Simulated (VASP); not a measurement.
# Cr (P6_3/mmc) in VASP: a series of runs

The runs below take Cr through single point, relaxation of cell and atoms, with BLYP.

Program: VASP 6.6.1. These are calculated values, not measurements. Logs are shortened: lines on timing, memory, paths and dates and some standing lists are left out, and cuts for length are marked.

### 1 The cell of the first run

Symmetry: P6_3/mmc, No. 194, hexagonal system. Conventional cell: a = 2.573 Å, b = 2.573 Å, c = 4.645 Å, α = 90.00°, β = 90.00°, γ = 120.00°. Within 3.4 Å of Cr (site symmetry -6m2) lie 12 Cr at 2.57 to 2.76 Å.

### 2 Single point, BLYP (volume scaled by 1.08)

Input file INCAR:

```
SYSTEM = Cr
PREC = Accurate ; ENCUT = 520
EDIFF = 1E-6 ; ISMEAR = -1
SIGMA = 0.1 ; LREAL = .False.
LASPH = .True. ; NELM = 80
ALGO = Normal ; ISIF = 2
LWAVE = .False. ; LCHARG = .False.
GGA = B5 ; ALDAX = 1.0
AGGAX = 1.0 ; AGGAC = 1.0
ALDAC = 0.0 ; NBANDS = 19
```

Input file KPOINTS:

```
regular mesh
0
Gamma
  16 16 8
  0 0 0
```

Input file POSCAR:

```
Cr
1.0
    2.5732689090      0.0000000000      0.0000000000
   -1.2866344545      2.2285162460      0.0000000000
    0.0000000000      0.0000000000      4.6453157588
Cr
2
Direct
    0.3333333333      0.6666666667      0.2500000000
    0.6666666667      0.3333333333      0.7500000000
```

Potentials or basis: VASP PAW PBE potentials, release 64 (Cr_pv).

On the command line:

```console
cat potpaw_PBE.64/Cr_pv/POTCAR > POTCAR
mpirun -np 1 vasp_std > vasp.out
```

OUTCAR:

```text
SYSTEM = Cr
   PREC = Accurate
   ENCUT = 520
   EDIFF = 1E-6
   ISMEAR = -1
   LREAL = .False.
   LASPH = .True.
   NELM = 80
   ISIF = 2
   GGA = B5

 ion  position               nearest neighbor table
   1  0.333  0.667  0.250-   2 2.76   2 2.76   2 2.76   2 2.76   2 2.76   2 2.76
   2  0.667  0.333  0.750-   1 2.76   1 2.76   1 2.76   1 2.76   1 2.76   1 2.76

  LATTYP: Found a hexagonal cell.
 ALAT       =     2.5732689090
 C/A-ratio  =     1.8052197120

  Lattice vectors:

 A1 = (   2.5732689090,   0.0000000000,   0.0000000000)
 A2 = (  -1.2866344545,   2.2285162460,   0.0000000000)
 A3 = (   0.0000000000,   0.0000000000,   4.6453157588)

Analysis of symmetry for initial positions (statically):
=====================================================================
 Subroutine PRICEL returns:
 Original cell was already a primitive cell.

 Routine SETGRP: Setting up the symmetry group for a
 hexagonal supercell.

 Subroutine GETGRP returns: Found 24 space group operations
 (whereof 12 operations were pure point group operations)
 out of a pool of 24 trial point group operations.

The static configuration has the point symmetry D_3d.
 The point group associated with its full space group is D_6h.

Analysis of symmetry for dynamics (positions and initial velocities):
=====================================================================
 Subroutine PRICEL returns:
 Original cell was already a primitive cell.

 Routine SETGRP: Setting up the symmetry group for a
 hexagonal supercell.

 Subroutine GETGRP returns: Found 24 space group operations
 (whereof 12 operations were pure point group operations)
 out of a pool of 24 trial point group operations.

The dynamic configuration has the point symmetry D_3d.
 The point group associated with its full space group is D_6h.

 Subroutine INISYM returns: Found 24 space group operations
 (whereof 12 operations are pure point group operations),
 and found     1 'primitive' translations

----------------------------------------------------------------------------------------

                                     Primitive cell

  volume of cell :      26.6389

  direct lattice vectors                    reciprocal lattice vectors
     2.573268909  0.000000000  0.000000000     0.388610765  0.224364530  0.000000000
    -1.286634454  2.228516246  0.000000000     0.000000000  0.448729060  0.000000000
     0.000000000  0.000000000  4.645315759     0.000000000  0.000000000  0.215270619

  length of vectors
     2.573268909  2.573268909  4.645315759     0.448729060  0.448729060  0.215270619

  position of ions in fractional coordinates (direct lattice)
     0.333333333  0.666666667  0.250000000
     0.666666667  0.333333333  0.750000000

  ion indices of the primitive-cell ions
   primitive index   ion index
                 1           1
                 2           2

----------------------------------------------------------------------------------------

 KPOINTS: regular mesh

Automatic generation of k-mesh.
 Grid dimensions read from file:
 generate k-points for:   16   16    8

 Generating k-lattice:

  Cartesian coordinates                     Fractional coordinates (reciprocal lattice)
     0.024288173  0.014022783  0.000000000     0.062500000 -0.000000000  0.000000000
     0.000000000  0.028045566  0.000000000     0.000000000  0.062500000  0.000000000
     0.000000000  0.000000000  0.026908827     0.000000000  0.000000000  0.125000000

  Length of vectors
     0.028045566  0.028045566  0.026908827

  Shift w.r.t. Gamma in fractional coordinates (k-lattice)
     0.000000000  0.000000000  0.000000000

 Subroutine IBZKPT returns following result:
 ===========================================

 Found    150 irreducible k-points:

 Following reciprocal coordinates:
            Coordinates               Weight
  0.000000  0.000000  0.000000      1.000000
  0.062500  0.000000  0.000000      6.000000
  0.125000  0.000000  0.000000      6.000000
  0.187500  0.000000  0.000000      6.000000
  0.250000  0.000000  0.000000      6.000000
  0.312500 -0.000000  0.000000      6.000000
[... 16 lines left out ...]
  0.187500  0.187500  0.000000      6.000000
  0.250000  0.187500  0.000000     12.000000
 [... further k-points ...]
   k-points           NKPTS =    150   k-points in BZ     NKDIM =    150   number of bands    NBANDS=     19
   number of dos      NEDOS =    301   number of ions     NIONS =      2
   total plane-waves  NPLWV =  14400
   dimension x,y,z NGX =    20 NGY =   20 NGZ =   36
   dimension x,y,z NGXF=    40 NGYF=   40 NGZF=   72
   ions per type =               2
   NGX,Y,Z   is equivalent  to a cutoff of  12.92, 12.92, 12.88 a.u.
   NGXF,Y,Z  is equivalent  to a cutoff of  25.84, 25.84, 25.77 a.u.
 SYSTEM =  Cr
   PREC   = accura    normal or accurate (medium, high low for compatibility)
   ISTART =      0    job   : 0-new  1-cont  2-samecut
   ICHARG =      2    charge: 1-file 2-atom 10-const
   ISPIN  =      1    spin polarized calculation?
   LNONCOLLINEAR =      F non collinear calculations
   LSORBIT =      F    spin-orbit coupling
   LASPH  =      T    aspherical Exc in radial PAW
   ENCUT  =  520.0 eV  38.22 Ry    6.18 a.u.   4.78  4.78  8.64*2*pi/ulx,y,z
   NELM   =     80;   NELMIN=  2; NELMDL= -5     # of ELM steps
   EDIFF  = 0.1E-05   stopping-criterion for ELM
   LREAL  =      F    real-space projection
   EDIFFG = 0.1E-04   stopping-criterion for IOM
   NSW    =      0    number of steps for IOM
   IBRION =     -1    ionic relax: 0-MD 1-quasi-New 2-CG
   NFREE  =      0    steps in history (QN), initial steepest desc. (CG)
   ISIF   =      2    stress and relaxation
   ISYM   =      2    0-nonsym 1-usesym 2-fastsym
   POTIM  = 0.5000    time-step for ionic-motion
   TEBEG  =    0.0;   TEEND  =   0.0 temperature during run
   PSTRESS=    0.0 pullay stress
   NELECT =      24.0000    total number of electrons
   NUPDOWN=      -1.0000    fix difference up-down
   EMIN   =  10.00;   EMAX   =-10.00  energy-range for DOS
   EFERMI =   0.00;   METHOD = LEGACY
   ISMEAR =    -1;   SIGMA  =   0.10  broadening in eV -4-tet -1-fermi 0-gaus
   EFERMI_NEDOS =   21; number of points for ismear=-14 and -15
   IALGO  =     38    algorithm
   IMIX   =      4    mixing-type and parameters
     AMIX     =   0.40;   BMIX     =  1.00
[... 10 lines left out ...]
   LRPA    =     F    only Hartree local field effects (RPA)
 non-spin polarized calculation
  energy-cutoff  :      520.00
  volume of cell :       26.64
 maximum number of plane-waves:       728
 NGX is ok and might be reduce to    20
   NGX =  9   NGY =  9   NGZ = 17

 number of electron      24.0000002 magnetization

 Free energy of the ion-electron system (eV)
  ---------------------------------------------------
  ext. energy  EPLUGINS =         0.00000000
  ---------------------------------------------------
  free energy    TOTEN  =       -15.86290005 eV

  energy without entropy =      -15.74273890  energy(sigma->0) =      -15.80281948

 E-fermi :   9.4060     XC(G=0): -12.2797

 val. band max:        9.3998786780   @ k =   0.1875   0.1250   0.0000
 cond. band min:       9.4100977330   @ k =   0.3125   0.1250   0.1250
 fundamental gap:      0.0102190550
 Fermi energy:         9.4060149364

 k-point     1 :       0.0000    0.0000    0.0000
  band No.  band energies     occupation
      1     -33.6420      2.00000
      2     -33.1946      2.00000
      3     -33.0248      2.00000
      4     -33.0248      2.00000
      5     -32.9819      2.00000
      6     -32.9819      2.00000
[... 11 lines left out ...]
     18      11.2528      0.00000
     19      16.2334      0.00000

 k-point     2 :       0.0625    0.0000    0.0000
  band No.  band energies     occupation
      1     -33.6347      2.00000
      2     -33.1951      2.00000
      3     -33.0484      2.00000
      4     -33.0312      2.00000
      5     -33.0059      2.00000
      6     -32.9865      2.00000
[... 11 lines left out ...]
     18      11.6609      0.00000
     19      16.2372      0.00000

 k-point     3 :       0.1250    0.0000    0.0000
  band No.  band energies     occupation
      1     -33.6134      2.00000
      2     -33.1969      2.00000
      3     -33.1156      2.00000
      4     -33.0737      2.00000
      5     -33.0491      2.00000
      6     -32.9995      2.00000
[... 11 lines left out ...]
     18      12.5249      0.00000
     19      16.2548      0.00000

 k-point     4 :       0.1875    0.0000    0.0000
  band No.  band energies     occupation
      1     -33.5803      2.00000
      2     -33.2161      2.00000
      3     -33.2008      2.00000
      4     -33.1735      2.00000
      5     -33.0755      2.00000
      6     -33.0194      2.00000
[... 11 lines left out ...]
     18      13.5695      0.00000
     19      16.3037      0.00000

 k-point     5 :       0.2500    0.0000    0.0000
  band No.  band energies     occupation
      1     -33.5387      2.00000
      2     -33.3346      2.00000
      3     -33.2888      2.00000
      4     -33.2078      2.00000
      5     -33.1061      2.00000
      6     -33.0432      2.00000
[... 11 lines left out ...]
     18      14.7160      0.00000
     19      16.4052      0.00000

 k-point     6 :       0.3125   -0.0000    0.0000
  band No.  band energies     occupation
      1     -33.4929      2.00000
      2     -33.4527      2.00000
      3     -33.4019      2.00000
      4     -33.2190      2.00000
      5     -33.1362      2.00000
      6     -33.0673      2.00000
[... 11 lines left out ...]
     18      15.9274      0.00000
     19      16.4386      0.00000

 k-point     7 :       0.3750    0.0000    0.0000
  band No.  band energies     occupation
      1     -33.5523      2.00000
      2     -33.4963      2.00000
      3     -33.4485      2.00000
      4     -33.2340      2.00000
      5     -33.1615      2.00000
      6     -33.0878      2.00000
[... 11 lines left out ...]
     18      16.4348      0.00000
     19      16.4785      0.00000

 k-point     8 :       0.4375   -0.0000    0.0000
  band No.  band energies     occupation
      1     -33.6185      2.00000
      2     -33.5587      2.00000
      3     -33.4132      2.00000
      4     -33.2496      2.00000
      5     -33.1782      2.00000
      6     -33.1015      2.00000
[... 256 lines left out ...]
 k-point    20 :       0.3125    0.1250    0.0000
  band No.  band energies     occupation
      1     -33.5354      2.00000
      2     -33.4873      2.00000
      3     -33.4349      2.00000
      4     -33.2392      2.00000
      5     -33.2065      2.00000
      6     -33.1401      2.00000
[... 11 lines left out ...]
     18      16.4388      0.00000
     19      16.4391      0.00000

 k-point    21 :       0.3750    0.1250    0.0000
  band No.  band energies     occupation
      1     -33.5924      2.00000
      2     -33.5354      2.00000
      3     -33.3998      2.00000
      4     -33.2561      2.00000
      5     -33.2307      2.00000
      6     -33.1584      2.00000
[... 11 lines left out ...]
     18      16.1671      0.00000
     19      16.4392      0.00000

 k-point    22 :       0.4375    0.1250    0.0000
  band No.  band energies     occupation
      1     -33.6123      2.00000
      2     -33.5522      2.00000
      3     -33.3848      2.00000
      4     -33.2647      2.00000
      5     -33.2392      2.00000
      6     -33.1648      2.00000
[... 11 lines left out ...]
     18      15.3501      0.00000
     19      16.4393      0.00000

 k-point    23 :       0.1875    0.1875    0.0000
  band No.  band energies     occupation
      1     -33.4819      2.00000
      2     -33.4147      2.00000
      3     -33.4099      2.00000
      4     -33.2220      2.00000
      5     -33.1739      2.00000
      6     -33.1278      2.00000
[... 11 lines left out ...]
     18      16.3144      0.00000
     19      16.4391      0.00000

 k-point    24 :       0.2500    0.1875    0.0000
  band No.  band energies     occupation
      1     -33.4889      2.00000
      2     -33.4631      2.00000
      3     -33.4398      2.00000
      4     -33.2369      2.00000
      5     -33.2246      2.00000
      6     -33.1730      2.00000
[... 11 lines left out ...]
     18      16.4390      0.00000
     19      16.4391      0.00000

 [... further k-points ...]
[... 5 lines left out ...]
  --------------------------------------------------------------------------------------
  -------------------------------------------------------------------------------------
  Total       -2.4340246     -2.4340246     -2.1128674     -0.0000000      0.0000000      0.0000000
  in kB     -146.3926678   -146.3926678   -127.0769008     -0.0000000      0.0000000      0.0000000
  external PRESSURE =    -139.9540788 kB  Pullay stress =       0.0000000 kB

 VOLUME and BASIS-vectors are now :
 -----------------------------------------------------------------------------
  energy-cutoff  :      520.00
  volume of cell :       26.64
      direct lattice vectors                 reciprocal lattice vectors
     2.573268909  0.000000000  0.000000000     0.388610765  0.224364530  0.000000000
    -1.286634454  2.228516246  0.000000000     0.000000000  0.448729060  0.000000000
     0.000000000  0.000000000  4.645315759     0.000000000  0.000000000  0.215270619

 POSITION                                       TOTAL-FORCE (eV/Angst)
 -----------------------------------------------------------------------------------
     -0.00000      1.48568      1.16133        -0.000000      0.000000      0.000000
      1.28663      0.74284      3.48399         0.000000     -0.000000      0.000000
 -----------------------------------------------------------------------------------
    total drift:                               -0.000000      0.000000     -0.000000

  FREE ENERGIE OF THE ION-ELECTRON SYSTEM (eV)
  ---------------------------------------------------
  free  energy   TOTEN  =       -15.8629000545 eV

  energy  without entropy=      -15.7427389030  energy(sigma->0) =      -15.80281948
```

It took 50 s on 1 thread of Intel Xeon 6975P-C, shared host; peak memory 0.18 GiB.

What came out:

- Free energy: -15.8629 eV
- Pressure: -14.0 GPa
- Band gap on the k mesh: zero (band 12 reaches 10.23 eV, above the bottom of band 13 at 9.11 eV)

Levels at points of the mesh, in eV from the Fermi level:
```csv
k point,band 10,band 11,band 12,band 13,band 14,band 15
"(0.00, 0.00, 0.00)",-0.31,-0.31,-0.14,-0.05,-0.05,0.93
"(0.50, 0.00, 0.00)",-0.81,-0.46,-0.32,-0.07,1.91,2.41
"(0.00, 0.00, 0.50)",-1.44,-0.28,-0.28,-0.28,-0.28,1.51
"(0.50, 0.00, 0.50)",-2.13,0.82,0.82,1.12,1.12,2.46
```

Caveat: the cell differs from its parent crystal (volume scaled by 1.08); the PAW data sets were made with another functional, which shifts forces and pressure a little; the run has no spin polarisation.

### 3 Single point, BLYP (volume scaled by 1.12)

Input file INCAR:

```
PREC = Accurate ; ENCUT = 520
EDIFF = 1E-6 ; ISMEAR = -1
SIGMA = 0.1 ; LREAL = False
LASPH = True ; NELM = 100
ALGO = Normal ; ISIF = 2
LWAVE = False ; LCHARG = True
GGA = B5 ; ALDAX = 1.0
AGGAX = 1.0 ; AGGAC = 1.0
ALDAC = 0.0 ; LELF = True
LVHAR = True ; NBANDS = 19
```

Input file KPOINTS:

```
regular mesh
0
Gamma
  16 16 8
```

Input file POSCAR:

```
Cr
1.0
    2.6046533303      0.0000000000      0.0000000000
   -1.3023266651      2.2556959521      0.0000000000
    0.0000000000      0.0000000000      4.7019715346
Cr
2
Direct
    0.3333333333      0.6666666667      0.2500000000
    0.6666666667      0.3333333333      0.7500000000
```

Potentials or basis: VASP PAW PBE potentials, release 64 (Cr_pv).

On the command line:

```console
cat potpaw_PBE.64/Cr_pv/POTCAR > POTCAR
mpirun -np 1 vasp_std > vasp.out
```

Wall time 45 s (1 thread of Intel Xeon 6975P-C, shared host); peak memory 0.19 GiB.

The run converged. Its results:

- Free energy: -15.7614 eV
- Pressure: -19.0 GPa
- Band gap on the k mesh: zero (band 12 reaches 9.75 eV, above the bottom of band 13 at 8.67 eV)

Stress tensor (GPa, compression positive):
```
-19.86   0.00   0.00
  0.00 -19.86   0.00
  0.00   0.00 -17.23
```

Levels at points of the mesh, in eV from the Fermi level:
```tsv
k point	band 10	band 11	band 12	band 13	band 14	band 15
(0.00, 0.00, 0.00)	-0.29	-0.29	-0.15	-0.04	-0.04	0.89
(0.50, 0.00, 0.00)	-0.76	-0.46	-0.32	-0.06	1.81	2.29
(0.00, 0.00, 0.50)	-1.37	-0.26	-0.26	-0.26	-0.26	1.44
(0.50, 0.00, 0.50)	-2.02	0.78	0.78	1.06	1.06	2.34
```

Caveat: the cell differs from its parent crystal (volume scaled by 1.12); the PAW data sets were made with another functional, which shifts forces and pressure a little; the run has no spin polarisation. Spin polarisation is off, so any magnetic state and its effect on volume and gap are missing.

### 4 Relaxation of cell and atoms, BLYP

This run uses another cell than the first one, of 11.99 Å³/atom, 0.900 times its volume.

Input file INCAR:

```
SYSTEM = Cr
PREC = Accurate ; ENCUT = 600
EDIFF = 1E-7 ; ISMEAR = -1
SIGMA = 0.1 ; LREAL = .FALSE.
LASPH = .TRUE. ; NELM = 60
ALGO = Normal ; ISIF = 3
LWAVE = .FALSE. ; LCHARG = .FALSE.
GGA = B5 ; ALDAX = 1.0
AGGAX = 1.0 ; AGGAC = 1.0
ALDAC = 0.0 ; IBRION = 2
NSW = 80 ; EDIFFG = -0.01
```

Input file KPOINTS:

```
Automatic mesh
0
G
  14 14 8
  0 0 0
```

Input file POSCAR:

```
Cr
1.0
    2.5692592270      0.0000000000      0.0000000000
   -1.2846296135      2.2250437595      0.0000000000
    0.0000000000      0.0000000000      4.1956003177
Cr
2
Direct
    0.3333333333      0.6666666667      0.2500000000
    0.6666666667      0.3333333333      0.7500000000
```

On the command line:

```console
cat potpaw_PBE.64/Cr_pv/POTCAR > POTCAR
mpirun -np 1 vasp_std > vasp.out
```

Wall time 4.4 min (1 thread of Intel Xeon 6975P-C, shared host); peak memory 0.2 GiB.

The run converged. Its results:

- Free energy: -15.9564 eV
- Relaxed volume: 12.32 Å³/atom
- Relaxed cell: a = 2.508 Å, b = 2.508 Å, c = 4.526 Å, α = 90.00°, β = 90.00°, γ = 120.00°
- Space group after relaxing (to 0.05 Å): P6_3/mmc (No. 194)
- Energy gained by relaxing: 46.4 meV/atom
- Ionic steps: 9
- Pressure after relaxing: 0.0 GPa
- Band gap on the k mesh: zero (band 12 reaches 11.32 eV, above the bottom of band 13 at 10.08 eV)

Step by step:
```csv
step,energy change (eV),largest force (eV/Å),pressure (GPa),volume (Å³)
1,0.0000,0.0000,5.48,23.99
2,-0.0339,0.0000,-6.72,25.43
3,-0.0360,0.0000,-4.62,25.14
4,-0.0742,0.0000,-4.68,25.17
5,-0.0856,0.0000,-4.34,25.17
6,-0.0914,0.0000,1.85,24.42
7,-0.0928,0.0000,-0.02,24.64
8,-0.0928,0.0000,-0.02,24.64
9,-0.0929,0.0000,-0.01,24.64
```

Final structure:
```
Cr
1.0
     2.50752    0.00000    0.00000
    -1.25376    2.17157    0.00000
     0.00000    0.00000    4.52564
Cr
2
Cartesian
  0.0000 1.4477 1.1314
  1.2538 0.7239 3.3942
```

Levels at points of the mesh, in eV from the Fermi level:
| k point | band 10 | band 11 | band 12 | band 13 | band 14 | band 15 |
| --- | --- | --- | --- | --- | --- | --- |
| (0.00, 0.00, 0.00) | -0.36 | -0.36 | -0.10 | -0.06 | -0.06 | 1.03 |
| (0.50, 0.00, 0.00) | -0.91 | -0.45 | -0.34 | -0.11 | 2.13 | 2.67 |
| (0.00, 0.00, 0.50) | -1.59 | -0.33 | -0.33 | -0.33 | -0.33 | 1.68 |
| (0.50, 0.00, 0.50) | -2.38 | 0.89 | 0.89 | 1.26 | 1.26 | 2.73 |

Caveat: the PAW data sets were made with another functional, which shifts forces and pressure a little; the run has no spin polarisation.

### 5 The runs side by side

| task | cell | k mesh | cutoff (eV) | gap on the mesh (eV) | pressure (GPa) |
| --- | --- | --- | --- | --- | --- |
| single point | a = 2.573, b = 2.573, c = 4.645 Å, angles 90.0, 90.0, 120.0°, 2 atoms | 16 × 16 × 8 | 520 | none | -14.0 |
| single point | a = 2.605, b = 2.605, c = 4.702 Å, angles 90.0, 90.0, 120.0°, 2 atoms | 16 × 16 × 8 | 520 | none | -19.0 |
| relaxation of cell and atoms | relaxed from a = 2.569, b = 2.569, c = 4.196 Å, angles 90.0, 90.0, 120.0°, 2 atoms | 14 × 14 × 8 | 600 | none | 0.0 |

Alike in all rows: level BLYP; potentials or basis VASP PAW PBE potentials, release 64 (Cr_pv); no spin polarisation; smearing fermi-dirac 0.1 eV.

Caveats: the PAW data sets were made with another functional, which shifts forces and pressure a little; the run has no spin polarisation.

Total energies depend on the potentials used, so only differences within one code and one set of settings carry meaning.
